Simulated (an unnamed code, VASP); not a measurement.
## BAs in VASP and in the unnamed code

```xyz
4
Lattice="0.0000 3.0064 3.0064 3.0064 0.0000 3.0064 3.0064 3.0064 0.0000" Properties=species:S:1:pos:R:3 pbc="T T T"
B     3.0064    3.0064    3.0064
B     4.5096    4.5096    4.5096
As    0.0000    0.0000    0.0000
As    1.5032    1.5032    1.5032
```

Alike in both runs: functional PBE; k mesh 6 × 6 × 6; occupations gaussian, width 0.1 eV; no spin polarisation.

The unnamed code relaxed the structure, and its values are those at the end. VASP's run is a single point on that final structure, the one shown.

```csv
,VASP,unnamed code
version,VASP 6.6.1,unnamed code
potentials or method,"VASP PAW PBE potentials, release 64 (B, As)","scalar-relativistic, plane waves, PAW"
plane-wave cutoff (eV),520,420
valence electrons in the cell,16,36
```

```tsv
	VASP	unnamed code	unnamed code less VASP
gap on the k mesh at the Fermi level (eV)	none	none	-
pressure (GPa)	-0.2	-0.4	-0.20
```

A gap of «none» marks a metal or a gap that the smearing closes. VASP's potentials hold 16 valence electrons a cell and the unnamed code's 36, so a difference there can come from the potentials and not from the codes.

Time and hardware:

- unnamed code: 5.5 s of wall time on 1 thread of an Arm Neoverse V2, started by `dft run input.yaml --threads 1 --pin off --max-ram 2560MiB --backend cpu --events-out ev --progress --plain --runs-dir out`.

Each run was timed once on a host shared with other jobs, which can slow it. The unnamed code's time covers its whole relaxation, of 4 steps. The unnamed code was a development build.
